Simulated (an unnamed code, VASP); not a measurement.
# BAs in VASP and in the unnamed code

```
B As
1.0
     3.37197    0.00000    0.00000
    -1.68598    2.92021    0.00000
     0.00000    0.00000   21.06000
B As
1 1
Direct
  0.66667 0.33333 0.64861
  0.00000 0.00000 0.64903
```

Alike in both runs: task single point; functional PBE; dispersion D3(BJ); k mesh 12 × 12 × 1; occupations gaussian, width 0.04 eV; no spin polarisation.

|  | VASP | unnamed code |
| --- | --- | --- |
| version | VASP 6.6.1 | unnamed code |
| potentials or method | VASP PAW PBE potentials, release 64 (B, As), cutoff 420 eV | scalar-relativistic, plane waves, PAW |
| valence electrons in the cell | 8 | 18 |

The unnamed code gave:

- gap on the k mesh at the Fermi level (eV): 0.75
- least direct gap on the mesh (eV): 0.75
- rms of the force components (eV/Å): 0.006

Task: Estimate VASP's values.

Result: gap on the k mesh at the Fermi level (eV): 0.74; least direct gap on the mesh (eV): 0.74; rms of the force components (eV/Å): 0.006.

Atom by atom the forces differ by 0.000 eV/Å (rms over components). VASP's potentials hold 8 valence electrons a cell and the unnamed code's 18, so a difference there can come from the potentials and not from the codes.

Time and hardware:

|  | VASP | unnamed code |
| --- | --- | --- |
| wall time | not given | 2.5 s |
| run on | 1 core | 2 threads |
| processor | Intel Xeon Platinum 8375C (Ice Lake) | Arm Neoverse V2 |
| launch command | `mpirun -np 1 vasp_std > vasp.out` | `dft run input.yaml --threads 2 --pin off --max-ram 5120MiB --backend cpu --events-out ev --progress --plain --runs-dir out` |

Each run was timed once on a host shared with other jobs, which can slow it. A run may also have computed things that aren't shown. The unnamed code was a development build. These times show the scale of the cost.
